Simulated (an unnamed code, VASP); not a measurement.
One calculation of AlAs, two programs

Contents of INCAR:

```
SYSTEM = AlAs
PREC = Accurate ; ENCUT = 450
EDIFF = 1E-7 ; ISMEAR = 0
SIGMA = 0.02 ; LREAL = .FALSE.
LASPH = .TRUE. ; NELM = 120
ALGO = Normal ; ISIF = 2
LWAVE = .FALSE. ; LCHARG = .FALSE.
GGA = PE ; IBRION = 2
NSW = 60 ; EDIFFG = -0.002
GGA_COMPAT = .FALSE. ; NELMIN = 4
```

File KPOINTS:

```
regular mesh
0
G
  8 8 8
  0 0 0
```

Contents of POSCAR:

```
AlAs
1.0
   -0.0150830129      2.8506490802      2.8766451853
    2.8506490802     -0.0150830129      2.8766451853
    2.8355660673      2.8355660673      0.0000000000
Al As
1 1
Direct
   -0.0008144926     -0.0008144926      0.0008144926
    0.2508144926      0.2508144926      0.2491855074
```

Input for the unnamed code:

```yaml
crystal:
  lattice:
    - [-0.0150830129, 2.8506490802, 2.8766451853]
    - [2.8506490802, -0.0150830129, 2.8766451853]
    - [2.8355660673, 2.8355660673, 0.0]
  atoms:
    - { symbol: Al, position: [-0.0008144926, -0.0008144926, 0.0008144926] }
    - { symbol: As, position: [0.2508144926, 0.2508144926, 0.2491855074] }
basis:
  ecutwfc: 420
kpoints:
  mp_grid: { grid: [8, 8, 8] }
hamiltonian:
  xc: pbe
  pseudopotentials: { kind: paw }
scf:
  occupations: { method: gaussian, width: 0.02 }
output:
  forces: true
  stress: true
  eigenvalues: true
relax:
  adjacent_minimum: "off"
  f_tol: 0.002
  max_steps: 40
```

Change from the starting cell: strained cell.

Alike in both runs: task relaxation of the atoms; functional PBE; k mesh 8 × 8 × 8; occupations gaussian, width 0.02 eV; no spin polarisation.

|  | VASP | unnamed code |
| --- | --- | --- |
| version | VASP 6.6.1 | unnamed code |
| potentials or method | VASP PAW PBE potentials, release 64 (Al, As) | scalar-relativistic, plane waves, PAW |
| plane-wave cutoff (eV) | 450 | 420 |
| valence electrons in the cell | 8 | 18 |

The unnamed code gave:

```
gap on the k mesh at the Fermi level, each at its own relaxed structure (eV) : 1.42
```

**Question.** Which values does VASP return?

**Answer.** gap on the k mesh at the Fermi level, each at its own relaxed structure (eV): 1.41.

VASP's potentials hold 8 valence electrons a cell and the unnamed code's 18, so a difference there can come from the potentials and not from the codes. The unnamed code's warnings: stress scf threshold loose.

Run times:

|  | unnamed code | VASP |
| --- | --- | --- |
| wall time | 4.3 s | not given |
| run on | 2 threads | 1 core |
| processor | Intel Xeon at 2.3 GHz | virtual AMD Turin |
| launch command | `dft run input.yaml --threads 2 --pin off --max-ram 6144MiB --backend cpu --events-out ev --progress --plain --runs-dir out` | `mpirun -np 1 vasp_std > vasp.out` |

Each time is that of a single run on a shared host, so it is rough. The unnamed code's time covers its whole relaxation, of 2 steps. The unnamed code was a development build.
